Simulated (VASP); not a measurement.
# CoSn (P6/mmm) in VASP: further runs, part 2 of 2

VASP 6.6.1.

### Step 4. Single point, PBEsol (16.88 Å³/atom)

This run uses another cell than the first one, of 16.88 Å³/atom.

INCAR

```
PREC = Accurate
ENCUT = 520
EDIFF = 1E-7
ISMEAR = 0
SIGMA = 0.1
LREAL = False
LASPH = True
NELM = 100
ALGO = Fast
ISIF = 2
LWAVE = False
LCHARG = False
GGA = PS
NBANDS = 44
```

KPOINTS

```
Automatic mesh
0
Gamma
  12 12 8
```

POSCAR

```
CoSn
1.0
    5.2713995321      0.0000000000      0.0000000000
   -2.6356997660      4.5651659083      0.0000000000
    0.0000000000      0.0000000000      4.2097465694
Co Sn
3 3
Direct
    0.0000000000      0.5000000000      0.0000000000
    0.5000000000      0.5000000000      0.0000000000
    0.5000000000      0.0000000000      0.0000000000
    0.6666666667      0.3333333333      0.5000000000
    0.3333333333      0.6666666667      0.5000000000
    0.0000000000      0.0000000000      0.0000000000
```

Potentials or basis: VASP PAW PBE potentials, release 64 (Co, Sn_d).

Run with:

```bash
$ cat potpaw_PBE.64/Co/POTCAR potpaw_PBE.64/Sn_d/POTCAR > POTCAR
$ mpirun -np 1 vasp_std > vasp.out
```

OUTCAR:

```text
PREC = Accurate
   ENCUT = 520
   EDIFF = 1E-7
   ISMEAR = 0
   LREAL = False
   LASPH = True
   NELM = 100
   ISIF = 2
   GGA = PS

 ion  position               nearest neighbor table
   1  0.000  0.500  0.000-   4 2.60   5 2.60   4 2.60   5 2.60   6 2.64   6 2.64   2 2.64   2 2.64
                             3 2.64   3 2.64
   2  0.500  0.500  0.000-   4 2.60   5 2.60   4 2.60   5 2.60   3 2.64   3 2.64   1 2.64   1 2.64
                             6 2.64   6 2.64
   3  0.500  0.000  0.000-   4 2.60   5 2.60   4 2.60   5 2.60   2 2.64   2 2.64   6 2.64   6 2.64
                             1 2.64   1 2.64
   4  0.667  0.333  0.500-   3 2.60   3 2.60   1 2.60   1 2.60   2 2.60   2 2.60   5 3.04   5 3.04
                             5 3.04   6 3.70   6 3.70   6 3.70   6 3.70   6 3.70   6 3.70
   5  0.333  0.667  0.500-   3 2.60   3 2.60   1 2.60   1 2.60   2 2.60   2 2.60   4 3.04   4 3.04
                             4 3.04   6 3.70   6 3.70   6 3.70   6 3.70   6 3.70   6 3.70
   6  0.000  0.000  0.000-   1 2.64   1 2.64   3 2.64   3 2.64   2 2.64   2 2.64   5 3.70   4 3.70
                             5 3.70   4 3.70   4 3.70   4 3.70   5 3.70   5 3.70   4 3.70   5 3.70

  LATTYP: Found a hexagonal cell.
 ALAT       =     5.2713995321
 C/A-ratio  =     0.7986013095

  Lattice vectors:

 A1 = (   5.2713995321,   0.0000000000,   0.0000000000)
 A2 = (  -2.6356997660,   4.5651659083,   0.0000000000)
 A3 = (   0.0000000000,   0.0000000000,   4.2097465694)

Analysis of symmetry for initial positions (statically):
=====================================================================
 Subroutine PRICEL returns:
 Original cell was already a primitive cell.

 Routine SETGRP: Setting up the symmetry group for a
 hexagonal supercell.

 Subroutine GETGRP returns: Found 24 space group operations
 (whereof 24 operations were pure point group operations)
 out of a pool of 24 trial point group operations.

The static configuration has the point symmetry D_6h.

Analysis of symmetry for dynamics (positions and initial velocities):
=====================================================================
 Subroutine PRICEL returns:
 Original cell was already a primitive cell.

 Routine SETGRP: Setting up the symmetry group for a
 hexagonal supercell.

 Subroutine GETGRP returns: Found 24 space group operations
 (whereof 24 operations were pure point group operations)
 out of a pool of 24 trial point group operations.

The dynamic configuration has the point symmetry D_6h.

 Subroutine INISYM returns: Found 24 space group operations
 (whereof 24 operations are pure point group operations),
 and found     1 'primitive' translations

----------------------------------------------------------------------------------------

                                     Primitive cell

  volume of cell :     101.3068

  direct lattice vectors                    reciprocal lattice vectors
     5.271399532  0.000000000  0.000000000     0.189702942  0.109525045  0.000000000
    -2.635699766  4.565165908  0.000000000     0.000000000  0.219050089  0.000000000
     0.000000000  0.000000000  4.209746569     0.000000000  0.000000000  0.237543991

  length of vectors
     5.271399532  5.271399532  4.209746569     0.219050089  0.219050089  0.237543991

  position of ions in fractional coordinates (direct lattice)
     0.000000000  0.500000000  0.000000000
     0.500000000  0.500000000  0.000000000
[... 42 lines left out ...]
  0.000000  0.000000  0.000000      1.000000
  0.083333 -0.000000  0.000000      6.000000
  0.166667 -0.000000  0.000000      6.000000
  0.250000 -0.000000  0.000000      6.000000
  0.333333  0.000000  0.000000      6.000000
  0.416667  0.000000  0.000000      6.000000
[... 16 lines left out ...]
  0.250000 -0.000000  0.125000     12.000000
  0.333333  0.000000  0.125000     12.000000
 [... further k-points ...]
   k-points           NKPTS =     95   k-points in BZ     NKDIM =     95   number of bands    NBANDS=     44
   number of dos      NEDOS =    301   number of ions     NIONS =      6
   total plane-waves  NPLWV =  51200
   dimension x,y,z NGX =    40 NGY =   40 NGZ =   32
   dimension x,y,z NGXF=    80 NGYF=   80 NGZF=   64
   ions per type =               3   3
   NGX,Y,Z   is equivalent  to a cutoff of  12.61, 12.61, 12.64 a.u.
   NGXF,Y,Z  is equivalent  to a cutoff of  25.23, 25.23, 25.27 a.u.
 SYSTEM =  unknown system
   PREC   = accura    normal or accurate (medium, high low for compatibility)
   ISTART =      0    job   : 0-new  1-cont  2-samecut
   ICHARG =      2    charge: 1-file 2-atom 10-const
   ISPIN  =      1    spin polarized calculation?
   LNONCOLLINEAR =      F non collinear calculations
   LSORBIT =      F    spin-orbit coupling
   LASPH  =      T    aspherical Exc in radial PAW
   ENCUT  =  520.0 eV  38.22 Ry    6.18 a.u.   9.80  9.80  7.83*2*pi/ulx,y,z
   NELM   =    100;   NELMIN=  2; NELMDL= -5     # of ELM steps
   EDIFF  = 0.1E-06   stopping-criterion for ELM
   LREAL  =      F    real-space projection
   EDIFFG = 0.1E-05   stopping-criterion for IOM
   NSW    =      0    number of steps for IOM
   IBRION =     -1    ionic relax: 0-MD 1-quasi-New 2-CG
   NFREE  =      0    steps in history (QN), initial steepest desc. (CG)
   ISIF   =      2    stress and relaxation
   ISYM   =      2    0-nonsym 1-usesym 2-fastsym
   POTIM  = 0.5000    time-step for ionic-motion
   TEBEG  =    0.0;   TEEND  =   0.0 temperature during run
   PSTRESS=    0.0 pullay stress
   NELECT =      69.0000    total number of electrons
   NUPDOWN=      -1.0000    fix difference up-down
   EMIN   =  10.00;   EMAX   =-10.00  energy-range for DOS
   EFERMI =   0.00;   METHOD = LEGACY
   ISMEAR =     0;   SIGMA  =   0.10  broadening in eV -4-tet -1-fermi 0-gaus
   EFERMI_NEDOS =   21; number of points for ismear=-14 and -15
   IALGO  =     68    algorithm
   IMIX   =      4    mixing-type and parameters
     AMIX     =   0.40;   BMIX     =  1.00
     AMIX_MAG =   1.60;   BMIX_MAG =  1.00
  volume/ion in A,a.u.               =      16.88       113.94
  Fermi-wavevector in a.u.,A,eV,Ry     =   1.440384  2.721932 28.228101  2.074707
  Thomas-Fermi vector in A             =   2.559134
   LORBIT       =      0    0 simple, 1 ext, 2 COOP (PROOUT), +10 PAW based schemes
   GGA     = PS    functional components
   LHFCALC =     F    Hartree Fock is set to
   AEXX    =    0.0000 exact exchange contribution
   IVDW    =     0    specifies the selected vdW correction
   LEPSILON=     F    determine dielectric tensor
   LRPA    =     F    only Hartree local field effects (RPA)
 non-spin polarized calculation
 RMM-DIIS sequential band-by-band and
 Gauss-broadening in eV      SIGMA  =   0.10
  energy-cutoff  :      520.00
  volume of cell :      101.31
 maximum number of plane-waves:      2750
 NGX is ok and might be reduce to    40
   NGX = 19   NGY = 19   NGZ = 15

 number of electron      69.0000012 magnetization

 Free energy of the ion-electron system (eV)
  ---------------------------------------------------
  ext. energy  EPLUGINS =         0.00000000
  ---------------------------------------------------
  free energy    TOTEN  =       -36.94299624 eV

  energy without entropy =      -36.93021598  energy(sigma->0) =      -36.93660611

 E-fermi :   9.7675     XC(G=0): -11.9381

 val. band max:        9.7519444024   @ k =   0.3333   0.0000   0.1250
 cond. band min:       9.7988166636   @ k =   0.2500  -0.0000   0.0000
 fundamental gap:      0.0468722612
 Fermi energy:         9.7675413843

 k-point     1 :       0.0000    0.0000    0.0000
  band No.  band energies     occupation
      1     -11.6073      2.00000
      2     -11.4945      2.00000
      3     -11.4945      2.00000
      4     -11.4783      2.00000
      5     -11.4783      2.00000
      6     -11.3859      2.00000
[... 1117 lines left out ...]
     43      14.6127      0.00000
     44      16.2810      0.00000

 [... further k-points ...]
[... 5 lines left out ...]
  --------------------------------------------------------------------------------------
  -------------------------------------------------------------------------------------
  Total       -2.5458646     -2.5458646     -2.6056984     -0.0000000      0.0000000     -0.0000000
  in kB      -40.2631205    -40.2631205    -41.2093995     -0.0000000      0.0000000     -0.0000000
  external PRESSURE =     -40.5785468 kB  Pullay stress =       0.0000000 kB

 VOLUME and BASIS-vectors are now :
 -----------------------------------------------------------------------------
  energy-cutoff  :      520.00
  volume of cell :      101.31
      direct lattice vectors                 reciprocal lattice vectors
     5.271399532  0.000000000  0.000000000     0.189702942  0.109525045  0.000000000
    -2.635699766  4.565165908  0.000000000     0.000000000  0.219050089  0.000000000
     0.000000000  0.000000000  4.209746569     0.000000000  0.000000000  0.237543991

 POSITION                                       TOTAL-FORCE (eV/Angst)
 -----------------------------------------------------------------------------------
     -1.31785      2.28258      0.00000         0.000000      0.000000      0.000000
      1.31785      2.28258      0.00000         0.000000      0.000000      0.000000
      2.63570      0.00000      0.00000         0.000000      0.000000      0.000000
      2.63570      1.52172      2.10487        -0.000000      0.000000      0.000000
     -0.00000      3.04344      2.10487         0.000000      0.000000      0.000000
      0.00000      0.00000      0.00000         0.000000      0.000000      0.000000
 -----------------------------------------------------------------------------------
    total drift:                               -0.000000      0.000000     -0.000000

  FREE ENERGIE OF THE ION-ELECTRON SYSTEM (eV)
  ---------------------------------------------------
  free  energy   TOTEN  =       -36.9429962433 eV

  energy  without entropy=      -36.9302159805  energy(sigma->0) =      -36.93660611
```

OSZICAR:

```text
N       E                     dE             d eps       ncg     rms          rms(c)
DAV:   1     0.690125386474E+03    0.69013E+03   -0.31217E+04  8492   0.248E+03
DAV:   2     0.690159844889E+02   -0.62111E+03   -0.60207E+03  8360   0.604E+02
DAV:   3    -0.345022965368E+02   -0.10352E+03   -0.10051E+03  8540   0.224E+02
DAV:   4    -0.399112912936E+02   -0.54090E+01   -0.53655E+01  9564   0.574E+01
DAV:   5    -0.400762557735E+02   -0.16496E+00   -0.16489E+00 11244   0.915E+00    0.159E+01
RMM:   6    -0.424143332764E+02   -0.23381E+01   -0.37438E+01  9030   0.412E+01    0.180E+01
RMM:   7    -0.372588289726E+02    0.51555E+01   -0.11381E+01  8983   0.251E+01    0.444E+00
RMM:   8    -0.369418840117E+02    0.31694E+00   -0.87774E-01  9584   0.495E+00    0.921E-01
RMM:   9    -0.369413880472E+02    0.49596E-03   -0.16203E-01 11849   0.226E+00    0.280E-01
RMM:  10    -0.369426460221E+02   -0.12580E-02   -0.31867E-02 13169   0.947E-01    0.177E-01
RMM:  11    -0.369428839748E+02   -0.23795E-03   -0.54686E-03 13950   0.435E-01    0.113E-01
RMM:  12    -0.369429613081E+02   -0.77333E-04   -0.12879E-03 14671   0.179E-01    0.288E-02
RMM:  13    -0.369429901323E+02   -0.28824E-04   -0.28970E-04 15052   0.776E-02    0.158E-02
RMM:  14    -0.369429941858E+02   -0.40534E-05   -0.54585E-05 14430   0.362E-02    0.859E-03
RMM:  15    -0.369429958432E+02   -0.16574E-05   -0.18078E-05 14420   0.187E-02    0.262E-03
RMM:  16    -0.369429962859E+02   -0.44274E-06   -0.46425E-06 11585   0.104E-02    0.278E-03
RMM:  17    -0.369429963205E+02   -0.34566E-07   -0.17293E-06  9837   0.565E-03    0.109E-03
RMM:  18    -0.369429962433E+02    0.77153E-07   -0.48451E-07  6362   0.376E-03
   1 F= -.36942996E+02 E0= -.36936606E+02  d E =-.127803E-01
```

It took 4.1 min on 1 thread of Intel Xeon 6975P-C (Granite Rapids), shared host; peak memory 0.45 GiB.

What came out:

| Quantity | Value |
| --- | --- |
| Free energy | -36.9430 eV |
| Pressure | -4.1 GPa |
| Band gap on the k mesh | zero (an odd number of electrons rules out a gap without spin polarisation) |

Levels at points of the mesh, in eV from the Fermi level:
| k point | band 31 | band 32 | band 33 | band 34 | band 35 | band 36 | band 37 | band 38 |
| --- | --- | --- | --- | --- | --- | --- | --- | --- |
| (0.00, 0.00, 0.00) | -0.42 | -0.42 | -0.39 | -0.39 | 0.51 | 0.62 | 1.38 | 1.38 |
| (0.50, 0.00, 0.00) | -0.62 | -0.41 | -0.40 | 0.73 | 1.03 | 1.68 | 1.82 | 2.51 |
| (0.00, 0.00, 0.50) | -0.93 | -0.48 | -0.48 | -0.48 | -0.38 | -0.38 | -0.15 | 0.51 |
| (0.50, 0.00, 0.50) | -0.95 | -0.68 | -0.48 | -0.41 | -0.39 | -0.12 | 0.44 | 1.26 |

Caveat: the cell stands under tension; the PAW data sets were made with another functional, which shifts forces and pressure a little; spin-orbit coupling is left out, which moves the levels of the heavy elements; the run has no spin polarisation. Spin polarisation is off, so any magnetic state and its effect on volume and gap are missing.

### Step 5. Single point, PBEsol (17.38 Å³/atom)

This run uses another cell than the first one, of 17.38 Å³/atom.

INCAR

```
  PREC = Accurate
  ENCUT = 520
  EDIFF = 1E-6
  ISMEAR = 0
  SIGMA = 0.1
  LREAL = False
  LASPH = True
  NELM = 60
  ALGO = Fast
  ISIF = 2
  LWAVE = False
  LCHARG = False
  GGA = PS
  NBANDS = 44
```

KPOINTS is that of step 4.

POSCAR: that of step 4 with these lines changed.

```diff
@@ -2,5 +2,5 @@
 1.0
-    5.2713995321      0.0000000000      0.0000000000
-   -2.6356997660      4.5651659083      0.0000000000
-    0.0000000000      0.0000000000      4.2097465694
+    5.3220891756      0.0000000000      0.0000000000
+   -2.6610445878      4.6090644273      0.0000000000
+    0.0000000000      0.0000000000      4.2502273851
 Co Sn
```

Run with:

```bash
$ cat potpaw_PBE.64/Co/POTCAR potpaw_PBE.64/Sn_d/POTCAR > POTCAR
$ mpirun -np 1 vasp_std > vasp.out
```

Run time: 3.4 min. Hardware: 1 thread of Intel Xeon 6975P-C (Granite Rapids), shared host; peak memory 0.46 GiB.

The run converged. Its results:

| Item | Value |
| --- | --- |
| Free energy | -36.8373 eV |
| Pressure | -7.4 GPa |
| Band gap on the k mesh | zero (an odd number of electrons rules out a gap without spin polarisation) |

Stress tensor (GPa, compression positive):
```
-7.37  0.00  0.00
 0.00 -7.37  0.00
 0.00  0.00 -7.46
```

Levels at points of the mesh, in eV from the Fermi level:
```tsv
k point	band 30	band 31	band 32	band 33	band 34	band 35	band 36	band 37	band 38	band 39
(0.00, 0.00, 0.00)	-0.41	-0.40	-0.40	-0.38	-0.38	0.48	0.56	1.32	1.32	2.86
(0.50, 0.00, 0.00)	-0.88	-0.60	-0.39	-0.39	0.70	0.99	1.58	1.77	2.36	3.23
(0.00, 0.00, 0.50)	-0.90	-0.90	-0.46	-0.46	-0.46	-0.36	-0.36	-0.13	0.48	1.13
(0.50, 0.00, 0.50)	-1.16	-0.92	-0.66	-0.46	-0.39	-0.37	-0.13	0.43	1.21	3.82
```

Caveat: the cell stands under tension; the PAW data sets were made with another functional, which shifts forces and pressure a little; spin-orbit coupling is left out, which moves the levels of the heavy elements; the run has no spin polarisation. Spin polarisation is off, so any magnetic state and its effect on volume and gap are missing.

### Step 6. Overview

```tsv
cell	further INCAR settings	gap on the mesh (eV)	pressure (GPa)
a = 5.220, b = 5.220, c = 4.168 Å, angles 90.0, 90.0, 120.0°, 6 atoms	ALGO = Fast; EDIFF = 1e-07; NBANDS = 44	none	-0.1
a = 5.246, b = 5.246, c = 4.188 Å, angles 90.0, 90.0, 120.0°, 6 atoms	ALGO = Fast; EDIFF = 1e-06; NBANDS = 44	none	-2.2
a = 5.271, b = 5.271, c = 4.210 Å, angles 90.0, 90.0, 120.0°, 6 atoms	ALGO = Fast; EDIFF = 1e-07; NBANDS = 44	none	-4.1
a = 5.322, b = 5.322, c = 4.250 Å, angles 90.0, 90.0, 120.0°, 6 atoms	ALGO = Fast; EDIFF = 1e-06; NBANDS = 44	none	-7.4
```

Alike in all rows: task single point; level PBEsol; potentials or basis VASP PAW PBE potentials, release 64 (Co, Sn_d); no spin polarisation; k mesh 12 × 12 × 8; cutoff (eV) 520; smearing gaussian 0.1 eV.

Caveats: the PAW data sets were made with another functional, which shifts forces and pressure a little; spin-orbit coupling is left out, which moves the levels of the heavy elements; the run has no spin polarisation; the cell stands under tension (at least some runs).

Absolute energies hang on the potentials; compare differences alone.
